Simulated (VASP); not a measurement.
# Si8HO16 (a cell with a defect) in VASP: further runs

The runs below take Si8HO16 (a cell with a defect) through single point, with PBE, LDA, r2SCAN.

Program: VASP 6.6.1. These are calculated values, not measurements. Logs are shortened: lines on timing, memory, paths and dates and some standing lists are left out, and cuts for length are marked.

### 1 The cell of the first run

The cell holds a defect, 25 atoms: a = 8.726 Å, b = 8.726 Å, c = 7.186 Å, α = 65.69°, β = 65.69°, γ = 48.63°.

### 2 Single point, PBE

INCAR reads:

```
SYSTEM = Si8HO16
PREC = Accurate ; ENCUT = 520
EDIFF = 1E-6 ; ISMEAR = -1
SIGMA = 0.01 ; LREAL = .FALSE.
LASPH = .TRUE. ; NELM = 120
ALGO = Normal ; ISIF = 2
LWAVE = .FALSE. ; LCHARG = .FALSE.
GGA = PE ; NBANDS = 82
NELECT = 128.0 ; GGA_COMPAT = .FALSE.
```

KPOINTS reads:

```
Automatic mesh
0
G
  1 1 1
  0 0 0
```

POSCAR reads:

```
Si8HO16
1.0
    0.0000000000      5.0813926894      7.0944098913
    5.0813926894      0.0000000000      7.0944098913
    5.0813926894      5.0813926894      0.0000000000
Si O H
8 16 1
Direct
    0.2623848206      0.2400887450      0.4629467720
    0.7606119023      0.7376352899      0.9690216803
    0.0911165836      0.6566333358      0.1355847664
    0.5719987727      0.1648042251      0.6473493664
    0.4231830768      0.8315752508      0.3755334090
    0.9192577196      0.3342527005      0.8686005781
    0.0127017209     -0.0064301150      0.2784294609
    0.4978811645      0.5043310015      0.7957996411
    0.1265140997      0.2125471148      0.6946718045
    0.6212139568      0.7106641019      0.1967296102
    0.4724503924      0.3630050599      0.7321839822
    0.9720743117      0.8570606139      0.2382481403
    0.4574479814      0.2204962353      0.4796896671
    0.9488218011      0.7257996838      0.9858056959
    0.2227267682      0.8603312701      0.3598178283
    0.7326966996      0.3495510889      0.8411228809
   -0.0281551973      0.1952358953      0.1001667953
    0.4754389729      0.6956392471      0.6042885467
    0.3609668326      0.0598631873      0.3459769772
    0.8556395062      0.5607948866      0.8486621984
    0.3203346038      0.5958957393      0.9992305390
    0.8245491977      0.0955356004      0.5040091583
    0.1113846014      0.4651378637      0.3257435316
    0.6112925723      0.9651207764      0.8278660708
   -0.1130164490      0.1040087626      0.5829917291
```

Potentials or basis: VASP PAW PBE potentials, release 64 (Si, O, H).

Started as:

```
$ cat potpaw_PBE.64/Si/POTCAR potpaw_PBE.64/O/POTCAR potpaw_PBE.64/H/POTCAR > POTCAR
$ mpirun -np 1 vasp_gam > vasp.out
```

OUTCAR:

```text
SYSTEM = Si8HO16
   PREC = Accurate
   ENCUT = 520
   EDIFF = 1E-6
   ISMEAR = -1
   LREAL = .FALSE.
   LASPH = .TRUE.
   NELM = 120
   ISIF = 2
   GGA = PE
   NELECT = 128.0

 ion  position               nearest neighbor table
   1  0.262  0.240  0.463-  23 1.62  19 1.62   9 1.63  13 1.65   4 3.06   5 3.09   3 3.11   6 3.11

   2  0.761  0.738  0.969-  20 1.62  10 1.62  14 1.63  24 1.64   5 3.09   6 3.11   3 3.11   4 3.14

   3  0.091  0.657  0.136-  23 1.62  14 1.62  21 1.63  12 1.65   7 3.07   8 3.10   1 3.11   2 3.11

   4  0.572  0.165  0.647-  24 1.60  13 1.60  11 1.60  22 1.78   1 3.06   8 3.14   2 3.14
   5  0.423  0.832  0.376-  18 1.62  19 1.62  10 1.62  15 1.64   2 3.09   1 3.09   8 3.12   7 3.14

   6  0.919  0.334  0.869-  20 1.62   9 1.63  16 1.63  17 1.64   2 3.11   1 3.11   8 3.12   7 3.12

   7  0.013  0.994  0.278-  12 1.60  17 1.60  15 1.60  22 1.78   3 3.07   6 3.12   5 3.14
   8  0.498  0.504  0.796-  18 1.62  21 1.62  16 1.63  11 1.64   3 3.10   6 3.12   5 3.12   4 3.14

   9  0.127  0.213  0.695-   6 1.63   1 1.63
  10  0.621  0.711  0.197-   5 1.62   2 1.62
  11  0.472  0.363  0.732-   4 1.60   8 1.64
  12  0.972  0.857  0.238-   7 1.60   3 1.65
  13  0.457  0.220  0.480-   4 1.60   1 1.65
  14  0.949  0.726  0.986-   3 1.62   2 1.63
  15  0.223  0.860  0.360-   7 1.60   5 1.64
  16  0.733  0.350  0.841-   8 1.63   6 1.63
  17  0.972  0.195  0.100-   7 1.60   6 1.64
  18  0.475  0.696  0.604-   5 1.62   8 1.62
  19  0.361  0.060  0.346-   1 1.62   5 1.62
  20  0.856  0.561  0.849-   6 1.62   2 1.62
  21  0.320  0.596  0.999-   8 1.62   3 1.63
  22  0.825  0.096  0.504-  25 0.98   4 1.78   7 1.78
  23  0.111  0.465  0.326-   3 1.62   1 1.62
  24  0.611  0.965  0.828-   4 1.60   2 1.64
  25  0.887  0.104  0.583-  22 0.98

  LATTYP: Found a body centered tetragonal cell.
 ALAT       =     7.1861744571
 C/A-ratio  =     1.9744608021

  Lattice vectors:

 A1 = (  -5.0813926894,   0.0000000000,   7.0944098913)
 A2 = (   5.0813926894,   0.0000000000,   7.0944098913)
 A3 = (   0.0000000000,   5.0813926894,  -7.0944098913)

Analysis of symmetry for initial positions (statically):
=====================================================================
 Subroutine PRICEL returns:
 Original cell was already a primitive cell.

 Routine SETGRP: Setting up the symmetry group for a
 body centered tetragonal supercell.

 Subroutine GETGRP returns: Found  1 space group operations
 (whereof  1 operations were pure point group operations)
 out of a pool of 16 trial point group operations.

The static configuration has the point symmetry C_1 .

Analysis of symmetry for dynamics (positions and initial velocities):
=====================================================================
 Subroutine PRICEL returns:
 Original cell was already a primitive cell.

 Routine SETGRP: Setting up the symmetry group for a
 body centered tetragonal supercell.

 Subroutine GETGRP returns: Found  1 space group operations
 (whereof  1 operations were pure point group operations)
 out of a pool of 16 trial point group operations.

The dynamic configuration has the point symmetry C_1 .

 Subroutine INISYM returns: Found  1 space group operations
 (whereof  1 operations are pure point group operations),
 and found     1 'primitive' translations

----------------------------------------------------------------------------------------

                                     Primitive cell

  volume of cell :     366.3632

  direct lattice vectors                    reciprocal lattice vectors
     0.000000000  5.081392689  7.094409891    -0.098398221  0.098398221  0.070478025
     5.081392689  0.000000000  7.094409891     0.098398221 -0.098398221  0.070478025
     5.081392689  5.081392689  0.000000000     0.098398221  0.098398221 -0.070478025

  length of vectors
     8.726465686  8.726465686  7.186174457     0.155985806  0.155985806  0.155985806

  position of ions in fractional coordinates (direct lattice)
     0.262384821  0.240088745  0.462946772
     0.760611902  0.737635290  0.969021680
     0.091116584  0.656633336  0.135584766
     0.571998773  0.164804225  0.647349366
     0.423183077  0.831575251  0.375533409
     0.919257720  0.334252701  0.868600578
[... 17 lines left out ...]
     0.611292572  0.965120776  0.827866071
     0.886983551  0.104008763  0.582991729

  ion indices of the primitive-cell ions
   primitive index   ion index
                 1           1
                 2           2
                 3           3
                 4           4
                 5           5
                 6           6
[... 17 lines left out ...]
                24          24
                25          25

----------------------------------------------------------------------------------------

 KPOINTS: Automatic mesh

Automatic generation of k-mesh.
 Grid dimensions read from file:
 generate k-points for:    1    1    1

 Generating k-lattice:

  Cartesian coordinates                     Fractional coordinates (reciprocal lattice)
    -0.098398221  0.098398221  0.070478025     1.000000000  0.000000000  0.000000000
     0.098398221 -0.098398221  0.070478025     0.000000000  1.000000000  0.000000000
     0.098398221  0.098398221 -0.070478025    -0.000000000 -0.000000000  1.000000000

  Length of vectors
     0.155985806  0.155985806  0.155985806

  Shift w.r.t. Gamma in fractional coordinates (k-lattice)
     0.000000000  0.000000000  0.000000000

 Subroutine IBZKPT returns following result:
 ===========================================

 Found      1 irreducible k-points:

 Following reciprocal coordinates:
            Coordinates               Weight
  0.000000  0.000000  0.000000      1.000000
   k-points           NKPTS =      1   k-points in BZ     NKDIM =      1   number of bands    NBANDS=     82
   number of dos      NEDOS =    301   number of ions     NIONS =     25
   total plane-waves  NPLWV = 264600
   dimension x,y,z NGX =    70 NGY =   70 NGZ =   54
   dimension x,y,z NGXF=   140 NGYF=  140 NGZF=  108
   ions per type =               8  16   1
   NGX,Y,Z   is equivalent  to a cutoff of  13.34, 13.34, 12.49 a.u.
   NGXF,Y,Z  is equivalent  to a cutoff of  26.67, 26.67, 24.98 a.u.
 SYSTEM =  Si8HO16
   PREC   = accura    normal or accurate (medium, high low for compatibility)
   ISTART =      0    job   : 0-new  1-cont  2-samecut
   ICHARG =      2    charge: 1-file 2-atom 10-const
   ISPIN  =      1    spin polarized calculation?
   LNONCOLLINEAR =      F non collinear calculations
   LSORBIT =      F    spin-orbit coupling
   LASPH  =      T    aspherical Exc in radial PAW
   ENCUT  =  520.0 eV  38.22 Ry    6.18 a.u.  16.23 16.23 13.36*2*pi/ulx,y,z
   NELM   =    120;   NELMIN=  2; NELMDL= -5     # of ELM steps
   EDIFF  = 0.1E-05   stopping-criterion for ELM
   LREAL  =      F    real-space projection
   EDIFFG = 0.1E-04   stopping-criterion for IOM
   NSW    =      0    number of steps for IOM
   IBRION =     -1    ionic relax: 0-MD 1-quasi-New 2-CG
   NFREE  =      0    steps in history (QN), initial steepest desc. (CG)
   ISIF   =      2    stress and relaxation
   ISYM   =      2    0-nonsym 1-usesym 2-fastsym
   POTIM  = 0.5000    time-step for ionic-motion
   TEBEG  =    0.0;   TEEND  =   0.0 temperature during run
   PSTRESS=    0.0 pullay stress
   NELECT =     128.0000    total number of electrons
   NUPDOWN=      -1.0000    fix difference up-down
   EMIN   =  10.00;   EMAX   =-10.00  energy-range for DOS
   EFERMI =   0.00;   METHOD = LEGACY
   ISMEAR =    -1;   SIGMA  =   0.01  broadening in eV -4-tet -1-fermi 0-gaus
   EFERMI_NEDOS =   21; number of points for ismear=-14 and -15
   IALGO  =     38    algorithm
   IMIX   =      4    mixing-type and parameters
     AMIX     =   0.40;   BMIX     =  1.00
     AMIX_MAG =   1.60;   BMIX_MAG =  1.00
  volume/ion in A,a.u.               =      14.65        98.89
  Fermi-wavevector in a.u.,A,eV,Ry     =   1.153031  2.178912 18.088672  1.329480
  Thomas-Fermi vector in A             =   2.289678
   LORBIT       =      0    0 simple, 1 ext, 2 COOP (PROOUT), +10 PAW based schemes
   GGA     = PE    functional components
   LHFCALC =     F    Hartree Fock is set to
   AEXX    =    0.0000 exact exchange contribution
   IVDW    =     0    specifies the selected vdW correction
   LEPSILON=     F    determine dielectric tensor
   LRPA    =     F    only Hartree local field effects (RPA)
 non-spin polarized calculation
  energy-cutoff  :      520.00
  volume of cell :      366.36
 maximum number of plane-waves:      4932
 NGX is ok and might be reduce to    70

 number of electron     128.0000000 magnetization

 Free energy of the ion-electron system (eV)
  ---------------------------------------------------
  ext. energy  EPLUGINS =         0.00000000
  ---------------------------------------------------
  free energy    TOTEN  =      -194.72501922 eV

  energy without entropy =     -194.72501922  energy(sigma->0) =     -194.72501922

 E-fermi :   0.0332     XC(G=0):  -8.1100

 val. band max:       -0.3024087168   @ k =   0.0000   0.0000   0.0000
 cond. band min:       4.9756192566   @ k =   0.0000   0.0000   0.0000
 fundamental gap:      5.2780279733
 Fermi energy:         0.0332336645

 k-point     1 :       0.0000    0.0000    0.0000
  band No.  band energies     occupation
      1     -20.9023      2.00000
      2     -19.3397      2.00000
      3     -18.8644      2.00000
      4     -18.6131      2.00000
      5     -18.5985      2.00000
      6     -18.5939      2.00000
[... 68 lines left out ...]
     75       9.0911      0.00000
     76       9.2077      0.00000
 [bands above 76 left out]

------------------------ aborting loop because EDIFF is reached ----------------------------------------

  FORCE on cell =-STRESS in cart. coord.  units (eV):
  Direction    XX          YY          ZZ          XY          YZ          ZX
  --------------------------------------------------------------------------------------
  -------------------------------------------------------------------------------------
  Total       -8.6571260     -6.2153257     -5.5118413      0.1568117     -0.6723943      1.1192862
  in kB      -37.8592958    -27.1808280    -24.1043541      0.6857682     -2.9405111      4.8948564
  external PRESSURE =     -29.7148259 kB  Pullay stress =       0.0000000 kB

 VOLUME and BASIS-vectors are now :
 -----------------------------------------------------------------------------
  energy-cutoff  :      520.00
  volume of cell :      366.36
      direct lattice vectors                 reciprocal lattice vectors
     0.000000000  5.081392689  7.094409891    -0.098398221  0.098398221  0.070478025
     5.081392689  0.000000000  7.094409891     0.098398221 -0.098398221  0.070478025
     5.081392689  5.081392689  0.000000000     0.098398221  0.098398221 -0.070478025

 POSITION                                       TOTAL-FORCE (eV/Angst)
 -----------------------------------------------------------------------------------
      3.57240      3.68569      3.56475        -0.018844     -0.007868      0.014676
      8.67219      8.78895     10.62918        -0.022013     -0.027029      0.011161
      4.02557      1.15196      5.30484         0.037499     -0.013967     -0.001598
      4.12687      6.19599      5.22718        -0.014714     -0.016021      0.008357
      6.13379      4.05859      8.90177        -0.021029      0.004811     -0.015012
      6.11217      9.08481      8.89292        -0.021309      0.022818     -0.004305
[... 17 lines left out ...]
      9.11087      7.31293     11.18372        -0.001561      0.037079      0.005344
      3.49092      7.46952      7.03051         0.019511      0.025201      0.017796
 -----------------------------------------------------------------------------------
    total drift:                                0.000432     -0.000620      0.000472

  FREE ENERGIE OF THE ION-ELECTRON SYSTEM (eV)
  ---------------------------------------------------
  free  energy   TOTEN  =      -194.7250192241 eV

  energy  without entropy=     -194.7250192241  energy(sigma->0) =     -194.72501922
```

Run time: 69 s. Hardware: 1 thread of Intel Xeon 8481C, shared host; peak memory 0.54 GiB.

Results:

```yaml
Free_energy: -194.7250 eV
Largest_force: 0.053 eV/Å
```

Forces on the atoms (eV/Å):
```
Si  -0.019 -0.008  0.015
Si  -0.022 -0.027  0.011
Si   0.037 -0.014 -0.002
Si  -0.015 -0.016  0.008
Si  -0.021  0.005 -0.015
Si  -0.021  0.023 -0.004
Si   0.043 -0.006 -0.031
Si   0.006  0.006 -0.004
O    0.026  0.003  0.003
O    0.025  0.004  0.002
O    0.000  0.002  0.022
O   -0.029 -0.009 -0.007
O   -0.012 -0.014 -0.028
O   -0.008  0.009 -0.018
O   -0.003  0.018  0.019
O   -0.007  0.004  0.001
O   -0.004 -0.025 -0.002
O   -0.001 -0.005 -0.012
O    0.017 -0.012  0.001
O    0.024 -0.012  0.005
O   -0.014 -0.004 -0.001
O   -0.022  0.000  0.000
O    0.001  0.017  0.012
O   -0.002  0.037  0.005
H    0.020  0.025  0.018
```

Levels at points of the mesh, in eV from the Fermi level:
```
           k point  band 62  band 63  band 64  band 65  band 66  band 67
(0.00, 0.00, 0.00)    -0.56    -0.42    -0.34     4.94     7.37     8.12
```

Caveat: the k points lie up to 0.98 Å⁻¹ apart, too coarse for converged energies, forces and pressures; the cell carries a net charge on a neutralising background, which shifts energy and pressure; the cell is charged against a uniform background, so pressure and absolute levels hang on convention.

[end of part 1 of 2]
